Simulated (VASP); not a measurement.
# MoS2 (P6_3/mmc) in VASP: further runs

Runs on MoS2. Level: LDA+U. Tasks: single point.

Program: VASP 6.6.1. These are calculated values, not measurements. Logs are shortened: lines on timing, memory, paths and dates and some standing lists are left out, and cuts for length are marked.

## 1. The cell of the first run

The structure is hexagonal, space group P6_3/mmc (No. 194). Conventional cell: a = 3.169 Å, b = 3.169 Å, c = 12.324 Å, α = 90.00°, β = 90.00°, γ = 120.00°. Mo (site symmetry -6m2) has 6 S at 2.41 Å and 6 Mo at 3.17 Å within 3.2 Å. Within 3.2 Å of S (site symmetry 3m) lie 3 Mo at 2.41 Å and 7 S at 3.13 to 3.17 Å.

## 2. Single point, LDA+U

The input, POSCAR:

```
MoS2
1.0
    3.1690000000      0.0000000000      0.0000000000
   -1.5845000000      2.7444345046      0.0000000000
    0.0000000000      0.0000000000     12.3240000000
Mo S
2 4
Direct
    0.6666666667      0.3333333333      0.7500000000
    0.3333333333      0.6666666667      0.2500000000
    0.6666666667      0.3333333333      0.3770000000
    0.3333333333      0.6666666667      0.8770000000
    0.6666666667      0.3333333333      0.1230000000
    0.3333333333      0.6666666667      0.6230000000
```

The input, INCAR.step1:

```
SYSTEM = MoS2
PREC     = Accurate       ! precision mode
ENCUT    = 520            ! plane-wave cutoff, eV
EDIFF    = 1E-6           ! SCF threshold, eV
ISMEAR   = -1             ! smearing method
SIGMA    = 0.05           ! smearing width, eV
LREAL    = .False.        ! projectors in reciprocal space
LASPH    = .True.         ! aspherical terms in the spheres
NELM     = 150            ! most SCF steps
ALGO     = Normal         ! electronic algorithm
ISIF     = 2              ! what is computed and relaxed
LWAVE    = .False.        ! write WAVECAR
LCHARG   = .True.         ! write CHGCAR
LMAXMIX  = 4              ! l up to which the mixer works
LDAU     = .True.         ! DFT+U
LDAUTYPE = 2            
LDAUL    = 2 -1           ! shell
LDAUU    = 2 0            ! U, eV
LDAUJ    = 0 0          
LDAUPRINT= 1            
NBANDS   = 35             ! bands
```

The input, KPOINTS.step1:

```
regular mesh
0
Gamma
  10 10 3
  0 0 0
```

The input, INCAR.step2:

```
SYSTEM = MoS2
PREC     = Accurate       ! precision mode
ENCUT    = 520            ! plane-wave cutoff, eV
EDIFF    = 1E-6           ! SCF threshold, eV
ISMEAR   = -5             ! smearing method
SIGMA    = 0.05           ! smearing width, eV
LREAL    = .False.        ! projectors in reciprocal space
LASPH    = .True.         ! aspherical terms in the spheres
NELM     = 150            ! most SCF steps
ALGO     = Normal         ! electronic algorithm
ISIF     = 2              ! what is computed and relaxed
LWAVE    = .False.        ! write WAVECAR
LCHARG   = .False.        ! write CHGCAR
LMAXMIX  = 4              ! l up to which the mixer works
LDAU     = .True.         ! DFT+U
LDAUTYPE = 2            
LDAUL    = 2 -1           ! shell
LDAUU    = 2 0            ! U, eV
LDAUJ    = 0 0          
LDAUPRINT= 1            
LORBIT   = 10             ! projections on sites
NEDOS    = 2001           ! points of the DOS
ICHARG   = 11             ! starting density
```

The input, KPOINTS.step2:

```
regular mesh
0
Gamma
  15 15 5
  0 0 0
```

Potentials or basis: VASP PAW LDA potentials, release 64 (Mo_sv, S).

Launch:

```sh
$ cat potpaw_LDA.64/Mo_sv/POTCAR potpaw_LDA.64/S/POTCAR > POTCAR
$ cp INCAR.step1 INCAR
$ cp KPOINTS.step1 KPOINTS
$ mpirun -np 1 vasp_std > vasp.out
$ cp INCAR.step2 INCAR
$ cp KPOINTS.step2 KPOINTS
$ mpirun -np 1 vasp_std > vasp.out
```

OUTCAR:

```text
SYSTEM = MoS2
   PREC = Accurate
   ENCUT = 520
   EDIFF = 1E-6
   ISMEAR = -5
   LREAL = .False.
   LASPH = .True.
   NELM = 150
   ISIF = 2
   LORBIT = 10
   ICHARG = 11

 ion  position               nearest neighbor table
   1  0.667  0.333  0.750-   4 2.41   6 2.41   4 2.41   6 2.41   4 2.41   6 2.41
   2  0.333  0.667  0.250-   3 2.41   5 2.41   3 2.41   5 2.41   3 2.41   5 2.41
   3  0.667  0.333  0.377-   2 2.41   2 2.41   2 2.41
   4  0.333  0.667  0.877-   1 2.41   1 2.41   1 2.41
   5  0.667  0.333  0.123-   2 2.41   2 2.41   2 2.41
   6  0.333  0.667  0.623-   1 2.41   1 2.41   1 2.41

  LATTYP: Found a hexagonal cell.
 ALAT       =     3.1690000000
 C/A-ratio  =     3.8889239508

  Lattice vectors:

 A1 = (   3.1690000000,   0.0000000000,   0.0000000000)
 A2 = (  -1.5845000000,   2.7444345046,   0.0000000000)
 A3 = (   0.0000000000,   0.0000000000,  12.3240000000)

Analysis of symmetry for initial positions (statically):
=====================================================================
 Subroutine PRICEL returns:
 Original cell was already a primitive cell.

 Routine SETGRP: Setting up the symmetry group for a
 hexagonal supercell.

 Subroutine GETGRP returns: Found 24 space group operations
 (whereof 12 operations were pure point group operations)
 out of a pool of 24 trial point group operations.

The static configuration has the point symmetry D_3d.
 The point group associated with its full space group is D_6h.

Analysis of symmetry for dynamics (positions and initial velocities):
=====================================================================
 Subroutine PRICEL returns:
 Original cell was already a primitive cell.

 Routine SETGRP: Setting up the symmetry group for a
 hexagonal supercell.

 Subroutine GETGRP returns: Found 24 space group operations
 (whereof 12 operations were pure point group operations)
 out of a pool of 24 trial point group operations.

The dynamic configuration has the point symmetry D_3d.
 The point group associated with its full space group is D_6h.

 Subroutine INISYM returns: Found 24 space group operations
 (whereof 12 operations are pure point group operations),
 and found     1 'primitive' translations

----------------------------------------------------------------------------------------

                                     Primitive cell

  volume of cell :     107.1832

  direct lattice vectors                    reciprocal lattice vectors
     3.169000000  0.000000000  0.000000000     0.315556958  0.182186895  0.000000000
    -1.584500000  2.744434505  0.000000000     0.000000000  0.364373789  0.000000000
     0.000000000  0.000000000 12.324000000     0.000000000  0.000000000  0.081142486

  length of vectors
     3.169000000  3.169000000 12.324000000     0.364373789  0.364373789  0.081142486

  position of ions in fractional coordinates (direct lattice)
     0.666666667  0.333333333  0.750000000
     0.333333333  0.666666667  0.250000000
     0.666666667  0.333333333  0.377000000
     0.333333333  0.666666667  0.877000000
     0.666666667  0.333333333  0.123000000
     0.333333333  0.666666667  0.623000000

  ion indices of the primitive-cell ions
   primitive index   ion index
                 1           1
                 2           2
[... 127 lines left out ...]
  0.0000  0.3848  0.0000  0.0000  0.0000
 -0.0000  0.0000  0.4231  0.0000  0.0000
 -0.0000  0.0000  0.0000  0.3848 -0.0000
 -0.0000  0.0000  0.0000 -0.0000  0.3987

spin component  2

  0.3987  0.0000 -0.0000 -0.0000 -0.0000
  0.0000  0.3848  0.0000  0.0000  0.0000
 -0.0000  0.0000  0.4231  0.0000  0.0000
 -0.0000  0.0000  0.0000  0.3848 -0.0000
 -0.0000  0.0000  0.0000 -0.0000  0.3987

 occupancies and eigenvectors

  o =  0.3848  v =  0.0000  0.0000  0.0000  1.0000  0.0000  0.0000  0.0000  0.0000  0.0000  0.0000      0.0000  0.0000  0.0000  0.0000  0.0000  0.0000  0.0000  0.0000  0.0000  0.0000
  o =  0.3848  v =  0.0000  0.0000  0.0000  0.0000  0.0000  0.0000  0.0000  0.0000  1.0000  0.0000      0.0000  0.0000  0.0000  0.0000  0.0000  0.0000  0.0000  0.0000  0.0000  0.0000
  o =  0.3848  v =  0.0000  1.0000  0.0000 -0.0000  0.0000  0.0000  0.0000  0.0000  0.0000  0.0000      0.0000  0.0000  0.0000  0.0000  0.0000  0.0000  0.0000  0.0000  0.0000  0.0000
  o =  0.3848  v =  0.0000  0.0000  0.0000  0.0000  0.0000  0.0000  1.0000  0.0000 -0.0000  0.0000      0.0000  0.0000  0.0000  0.0000  0.0000  0.0000  0.0000  0.0000  0.0000  0.0000
  o =  0.3987  v =  0.0000  0.0000  0.0000  0.0000  0.0000  0.0000  0.0000  0.0000 -0.0000 -1.0000      0.0000  0.0000  0.0000  0.0000  0.0000  0.0000  0.0000  0.0000  0.0000  0.0000
  o =  0.3987  v =  0.0000  0.0000  0.0000 -0.0000 -1.0000  0.0000  0.0000  0.0000  0.0000  0.0000      0.0000  0.0000  0.0000  0.0000  0.0000  0.0000  0.0000  0.0000  0.0000  0.0000
  o =  0.3987  v =  1.0000  0.0000  0.0000  0.0000  0.0000  0.0000  0.0000  0.0000  0.0000  0.0000      0.0000  0.0000  0.0000  0.0000  0.0000  0.0000  0.0000  0.0000  0.0000  0.0000
  o =  0.3987  v =  0.0000  0.0000  0.0000  0.0000  0.0000  1.0000  0.0000  0.0000  0.0000  0.0000      0.0000  0.0000  0.0000  0.0000  0.0000  0.0000  0.0000  0.0000  0.0000  0.0000
  o =  0.4231  v =  0.0000  0.0000  0.0000  0.0000  0.0000  0.0000  0.0000 -1.0000  0.0000 -0.0000      0.0000  0.0000  0.0000  0.0000  0.0000  0.0000  0.0000  0.0000  0.0000  0.0000
  o =  0.4231  v =  0.0000  0.0000 -1.0000  0.0000 -0.0000  0.0000  0.0000  0.0000  0.0000  0.0000      0.0000  0.0000  0.0000  0.0000  0.0000  0.0000  0.0000  0.0000  0.0000  0.0000

atom =   2  type =  1  l = 2

 onsite density matrix

spin component  1

  0.3987  0.0000 -0.0000 -0.0000 -0.0000
  0.0000  0.3848  0.0000  0.0000 -0.0000
 -0.0000  0.0000  0.4231 -0.0000  0.0000
 -0.0000  0.0000 -0.0000  0.3848 -0.0000
 -0.0000 -0.0000  0.0000 -0.0000  0.3987

spin component  2

  0.3987  0.0000 -0.0000 -0.0000 -0.0000
  0.0000  0.3848  0.0000  0.0000 -0.0000
 -0.0000  0.0000  0.4231 -0.0000  0.0000
 -0.0000  0.0000 -0.0000  0.3848 -0.0000
 -0.0000 -0.0000  0.0000 -0.0000  0.3987

 occupancies and eigenvectors

  o =  0.3848  v =  0.0000 -0.0000 -0.0000  1.0000 -0.0000  0.0000  0.0000  0.0000  0.0000  0.0000      0.0000  0.0000  0.0000  0.0000  0.0000  0.0000  0.0000  0.0000  0.0000  0.0000
  o =  0.3848  v =  0.0000  0.0000  0.0000  0.0000  0.0000  0.0000 -0.0000 -0.0000  1.0000 -0.0000      0.0000  0.0000  0.0000  0.0000  0.0000  0.0000  0.0000  0.0000  0.0000  0.0000
  o =  0.3848  v =  0.0000  1.0000 -0.0000  0.0000 -0.0000  0.0000  0.0000  0.0000  0.0000  0.0000      0.0000  0.0000  0.0000  0.0000  0.0000  0.0000  0.0000  0.0000  0.0000  0.0000
  o =  0.3848  v =  0.0000  0.0000  0.0000  0.0000  0.0000  0.0000  1.0000 -0.0000  0.0000 -0.0000      0.0000  0.0000  0.0000  0.0000  0.0000  0.0000  0.0000  0.0000  0.0000  0.0000
  o =  0.3987  v =  0.0000  0.0000  0.0000  0.0000  0.0000  0.0000 -0.0000  0.0000  0.0000 -1.0000      0.0000  0.0000  0.0000  0.0000  0.0000  0.0000  0.0000  0.0000  0.0000  0.0000
  o =  0.3987  v =  0.0000 -0.0000  0.0000  0.0000 -1.0000  0.0000  0.0000  0.0000  0.0000  0.0000      0.0000  0.0000  0.0000  0.0000  0.0000  0.0000  0.0000  0.0000  0.0000  0.0000
  o =  0.3987  v =  1.0000  0.0000  0.0000  0.0000  0.0000  0.0000  0.0000  0.0000  0.0000  0.0000      0.0000  0.0000  0.0000  0.0000  0.0000  0.0000  0.0000  0.0000  0.0000  0.0000
  o =  0.3987  v =  0.0000  0.0000  0.0000  0.0000  0.0000  1.0000  0.0000  0.0000  0.0000  0.0000      0.0000  0.0000  0.0000  0.0000  0.0000  0.0000  0.0000  0.0000  0.0000  0.0000
  o =  0.4231  v =  0.0000  0.0000  0.0000  0.0000  0.0000  0.0000 -0.0000 -1.0000  0.0000 -0.0000      0.0000  0.0000  0.0000  0.0000  0.0000  0.0000  0.0000  0.0000  0.0000  0.0000
  o =  0.4231  v =  0.0000 -0.0000 -1.0000  0.0000 -0.0000  0.0000  0.0000  0.0000  0.0000  0.0000      0.0000  0.0000  0.0000  0.0000  0.0000  0.0000  0.0000  0.0000  0.0000  0.0000

 number of electron      51.9999996 magnetization

 Free energy of the ion-electron system (eV)
  ---------------------------------------------------
  ext. energy  EPLUGINS =         0.00000000
  ---------------------------------------------------
  free energy    TOTEN  =       -44.08981806 eV

  energy without entropy =      -44.08981806  energy(sigma->0) =      -44.08981806

 E-fermi :   7.3909     XC(G=0): -11.1195

 val. band max:        7.3901942845   @ k =   0.0000   0.0000   0.0000
 cond. band min:       8.2509769788   @ k =   0.2000   0.1333   0.0000
 fundamental gap:      0.8607826943
 Fermi energy:         7.3909404931

 k-point     1 :       0.0000    0.0000    0.0000
  band No.  band energies     occupation
      1     -53.9563      2.00000
      2     -53.9563      2.00000
      3     -28.2947      2.00000
      4     -28.2946      2.00000
      5     -28.0693      2.00000
      6     -28.0693      2.00000
[... 805 lines left out ...]
     30       9.8434      0.00000
     31       9.9200      0.00000

 [... further k-points ...]

------------------------ aborting loop because EDIFF is reached ----------------------------------------

  FORCE on cell =-STRESS in cart. coord.  units (eV):
  Direction    XX          YY          ZZ          XY          YZ          ZX
  --------------------------------------------------------------------------------------
  -------------------------------------------------------------------------------------
  Total       -3.0787676     -3.0787676     -2.7188174      0.0000000     -0.0000000      0.0000000
  in kB      -46.0214917    -46.0214917    -40.6409476      0.0000000     -0.0000000      0.0000000
  external PRESSURE =     -44.2279770 kB  Pullay stress =       0.0000000 kB

 VOLUME and BASIS-vectors are now :
 -----------------------------------------------------------------------------
  energy-cutoff  :      520.00
  volume of cell :      107.18
      direct lattice vectors                 reciprocal lattice vectors
     3.169000000  0.000000000  0.000000000     0.315556958  0.182186895  0.000000000
    -1.584500000  2.744434505  0.000000000     0.000000000  0.364373789  0.000000000
     0.000000000  0.000000000 12.324000000     0.000000000  0.000000000  0.081142486

 POSITION                                       TOTAL-FORCE (eV/Angst)
 -----------------------------------------------------------------------------------
      1.58450      0.91481      9.24300         0.000000     -0.000000      0.000000
     -0.00000      1.82962      3.08100        -0.000000      0.000000      0.000000
      1.58450      0.91481      4.64615        -0.000000     -0.000000     -0.334920
     -0.00000      1.82962     10.80815         0.000000      0.000000     -0.334920
      1.58450      0.91481      1.51585         0.000000      0.000000      0.334920
     -0.00000      1.82962      7.67785         0.000000     -0.000000      0.334920
 -----------------------------------------------------------------------------------
    total drift:                               -0.000000      0.000000     -0.000000

  FREE ENERGIE OF THE ION-ELECTRON SYSTEM (eV)
  ---------------------------------------------------
  free  energy   TOTEN  =       -44.0898180643 eV

  energy  without entropy=      -44.0898180643  energy(sigma->0) =      -44.08981806

 total charge

# of ion       s       p       d       tot
------------------------------------------
    1        2.298   6.223   3.925  12.446
    2        2.298   6.223   3.925  12.446
    3        1.362   2.329   0.000   3.691
    4        1.362   2.329   0.000   3.691
    5        1.362   2.329   0.000   3.691
    6        1.362   2.329   0.000   3.691
--------------------------------------------------
tot         10.044  21.763   7.849  39.657
```

Wall time 7.9 min (1 thread of Intel Xeon 8259CL, shared host); peak memory 0.3 GiB.

Results:

```yaml
Valence_electrons_inside_the_program's_atomic_spheres: Mo 12.45; S 3.69
```

Eigenvalues of the final occupation matrices:
| site | spin | trace | eigenvalues |
| --- | --- | --- | --- |
| site 1 d | 1 | 1.99 | 0.38 0.38 0.40 0.40 0.42 |
| site 1 d | 2 | 1.99 | 0.38 0.38 0.40 0.40 0.42 |
| site 2 d | 1 | 1.99 | 0.38 0.38 0.40 0.40 0.42 |
| site 2 d | 2 | 1.99 | 0.38 0.38 0.40 0.40 0.42 |

## 3. Single point, LDA+U

POSCAR is that of step 2.

The input, INCAR.step1:

```
SYSTEM = MoS2
ALGO = Normal ; EDIFF = 1E-7
ENCUT = 520 ; ISIF = 2
ISMEAR = -1 ; LASPH = .True.
LCHARG = .True. ; LDAU = .True.
LDAUJ = 0 0 ; LDAUL = 2 -1
LDAUPRINT = 1 ; LDAUTYPE = 2
LDAUU = 8 0 ; LMAXMIX = 4
LREAL = .False. ; LWAVE = .False.
NBANDS = 35 ; NELM = 150
PREC = Accurate ; SIGMA = 0.05
```

The input, KPOINTS.step1:

```
k-points
0
Gamma
  10 10 3
  0 0 0
```

The input, INCAR.step2:

```
SYSTEM = MoS2
ALGO = Normal ; EDIFF = 1E-7
ENCUT = 520 ; ICHARG = 11
ISIF = 2 ; ISMEAR = -5
LASPH = .True. ; LCHARG = .False.
LDAU = .True. ; LDAUJ = 0 0
LDAUL = 2 -1 ; LDAUPRINT = 1
LDAUTYPE = 2 ; LDAUU = 8 0
LMAXMIX = 4 ; LORBIT = 11
LREAL = .False. ; LWAVE = .False.
NEDOS = 1001 ; NELM = 150
PREC = Accurate ; SIGMA = 0.05
```

The input, KPOINTS.step2:

```
k-points
0
Gamma
  15 15 5
  0 0 0
```

Potentials or basis: VASP PAW LDA potentials, release 64 (Mo_sv, S).

Launch:

```sh
$ cat potpaw_LDA.64/Mo_sv/POTCAR potpaw_LDA.64/S/POTCAR > POTCAR
$ cp INCAR.step1 INCAR
$ cp KPOINTS.step1 KPOINTS
$ mpirun -np 1 vasp_std > vasp.out
$ cp INCAR.step2 INCAR
$ cp KPOINTS.step2 KPOINTS
$ mpirun -np 1 vasp_std > vasp.out
```

OUTCAR:

```text
SYSTEM = MoS2
   EDIFF = 1E-7
   ENCUT = 520
   ICHARG = 11
   ISIF = 2
   ISMEAR = -5
   LASPH = .True.
   LORBIT = 11
   LREAL = .False.
   NELM = 150
   PREC = Accurate

 ion  position               nearest neighbor table
   1  0.667  0.333  0.750-   4 2.41   6 2.41   4 2.41   6 2.41   4 2.41   6 2.41
   2  0.333  0.667  0.250-   3 2.41   5 2.41   3 2.41   5 2.41   3 2.41   5 2.41
   3  0.667  0.333  0.377-   2 2.41   2 2.41   2 2.41
   4  0.333  0.667  0.877-   1 2.41   1 2.41   1 2.41
   5  0.667  0.333  0.123-   2 2.41   2 2.41   2 2.41
   6  0.333  0.667  0.623-   1 2.41   1 2.41   1 2.41

  LATTYP: Found a hexagonal cell.
 ALAT       =     3.1690000000
 C/A-ratio  =     3.8889239508
[... 1100 lines left out ...]
  energy-cutoff  :      520.00
  volume of cell :      107.18
      direct lattice vectors                 reciprocal lattice vectors
     3.169000000  0.000000000  0.000000000     0.315556958  0.182186895  0.000000000
    -1.584500000  2.744434505  0.000000000     0.000000000  0.364373789  0.000000000
     0.000000000  0.000000000 12.324000000     0.000000000  0.000000000  0.081142486

 POSITION                                       TOTAL-FORCE (eV/Angst)
 -----------------------------------------------------------------------------------
      1.58450      0.91481      9.24300        -0.000000      0.000000      0.000000
     -0.00000      1.82962      3.08100         0.000000      0.000000      0.000000
      1.58450      0.91481      4.64615         0.000000      0.000000      0.126792
     -0.00000      1.82962     10.80815        -0.000000      0.000000      0.126792
      1.58450      0.91481      1.51585         0.000000      0.000000     -0.126792
     -0.00000      1.82962      7.67785        -0.000000      0.000000     -0.126792
 -----------------------------------------------------------------------------------
    total drift:                               -0.000000      0.000000     -0.000000

  FREE ENERGIE OF THE ION-ELECTRON SYSTEM (eV)
  ---------------------------------------------------
  free  energy   TOTEN  =       -29.8362025579 eV

  energy  without entropy=      -29.8362025579  energy(sigma->0) =      -29.83620256

 total charge

# of ion       s       p       d       tot
------------------------------------------
    1        2.311   6.236   3.772  12.318
    2        2.311   6.236   3.772  12.318
    3        1.361   2.349   0.000   3.711
    4        1.361   2.349   0.000   3.711
    5        1.361   2.349   0.000   3.711
    6        1.361   2.349   0.000   3.711
--------------------------------------------------
tot         10.067  21.869   7.544  39.480
```

OUTCAR.step1:

```text
SYSTEM = MoS2
   EDIFF = 1E-7
   ENCUT = 520
   ISIF = 2
   ISMEAR = -1
   LASPH = .True.
   LREAL = .False.
   NELM = 150
[... 1219 lines left out ...]
     -0.00000      1.82962     10.80815         0.000000     -0.000000      0.126270
      1.58450      0.91481      1.51585        -0.000000      0.000000     -0.126270
     -0.00000      1.82962      7.67785         0.000000     -0.000000     -0.126270
 -----------------------------------------------------------------------------------
    total drift:                               -0.000000      0.000000     -0.000000

  FREE ENERGIE OF THE ION-ELECTRON SYSTEM (eV)
  ---------------------------------------------------
  free  energy   TOTEN  =       -29.8363803525 eV

  energy  without entropy=      -29.8363787749  energy(sigma->0) =      -29.83637956
```

Run time: 9.8 min. Hardware: 1 thread of Intel Xeon 8259CL, shared host; peak memory 0.3 GiB.

What came out:

```yaml
Valence_electrons_inside_the_program's_atomic_spheres: Mo 12.32; S 3.71
```

Eigenvalues of the final occupation matrices:
| site | spin | trace | eigenvalues |
| --- | --- | --- | --- |
| site 1 d | 1 | 1.91 | 0.36 0.36 0.37 0.37 0.44 |
| site 1 d | 2 | 1.91 | 0.36 0.36 0.37 0.37 0.44 |
| site 2 d | 1 | 1.91 | 0.36 0.36 0.37 0.37 0.44 |
| site 2 d | 2 | 1.91 | 0.36 0.36 0.37 0.37 0.44 |
